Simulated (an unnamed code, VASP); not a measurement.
# One calculation of GeSb, two programs

Contents of INCAR:

```
ALGO = Normal
DIPOL = 0.5 0.5 0.407
EDIFF = 1E-6
ENCUT = 410
GGA = PE
GGA_COMPAT = False
IDIPOL = 3
ISIF = 2
ISMEAR = 0
IVDW = 12
LASPH = True
LCHARG = True
LDIPOL = True
LELF = True
LREAL = False
LVACPOTAV = True
LVHAR = True
LWAVE = False
NBANDS = 27
NELM = 120
NELMDL = -8
PREC = Accurate
SIGMA = 0.1
```

File KPOINTS:

```
k-points
0
Gamma
  9 9 1
```

The input POSCAR:

```
GeSb
1.0
    4.0457706693      0.0000000000      0.0000000000
   -2.0228853346      3.5037401775      0.0000000000
    0.0000000000      0.0000000000     19.8341998421
Ge Sb
2 2
Direct
    0.3333333333      0.6666666667      0.2613798927
    0.6666666667      0.3333333333      0.2268808440
    1.0000000000      0.0000000000      0.6117816670
    0.6666666667      0.3333333333      0.5285951089
```

Input for the unnamed code:

```yaml
crystal:
  lattice:
    - [4.0457706693, 0.0, 0.0]
    - [-2.0228853346, 3.5037401775, 0.0]
    - [0.0, 0.0, 19.8341998421]
  atoms:
    - { symbol: Ge, position: [0.3333333333, 0.6666666667, 0.2613798927] }
    - { symbol: Ge, position: [0.6666666667, 0.3333333333, 0.226880844] }
    - { symbol: Sb, position: [1.0, 0.0, 0.611781667] }
    - { symbol: Sb, position: [0.6666666667, 0.3333333333, 0.5285951089] }
basis:
  ecutwfc: 420
kpoints:
  mp_grid: { grid: [9, 9, 1] }
hamiltonian:
  xc: pbe
  pseudopotentials: { kind: paw, paw: { folder: soft_1 } }
  dispersion: d3bj
scf:
  occupations: { method: gaussian, width: 0.1 }
output:
  forces: true
  eigenvalues: true
efield:
  axis: 3
  dipole_correction: true
  ramp_width: 0.04
```

Alike in both runs: task single point; functional PBE; dispersion D3(BJ); k mesh 9 × 9 × 1; occupations gaussian, width 0.1 eV; no spin polarisation.

```csv
,VASP,unnamed code
version,VASP 6.6.1,unnamed code
potentials or method,"VASP PAW PBE potentials, release 64 (Ge_d, Sb)","scalar-relativistic, plane waves, PAW"
plane-wave cutoff (eV),410,420
valence electrons in the cell,38,58
```

```tsv
	VASP	unnamed code	unnamed code less VASP
gap on the k mesh at the Fermi level (eV)	0.01	0.01	0.000
least direct gap on the mesh (eV)	0.01	0.01	0.000
rms of the force components (eV/Å)	0.079	0.044	-0.0350
```

Atom by atom the forces differ by 0.037 eV/Å (rms over components). VASP's potentials hold 38 valence electrons a cell and the unnamed code's 58, so a difference there can come from the potentials and not from the codes.

Neither program's run includes spin-orbit coupling.

Time and hardware:

|  | unnamed code | VASP |
| --- | --- | --- |
| wall time | 18 s | not given |
| run on | 1 thread | 1 core |
| processor | Arm Neoverse N1 | Intel Xeon (Emerald Rapids) |
| launch command | `dft run input.yaml --threads 1 --pin off --max-ram 3072MiB --backend cpu --events-out ev --progress --plain --runs-dir out` | `mpirun -np 1 vasp_std > vasp.out` |

Each time is that of a single run on a host shared with other jobs, which can slow it. A run may also have computed things that aren't shown. The unnamed code was a development build.
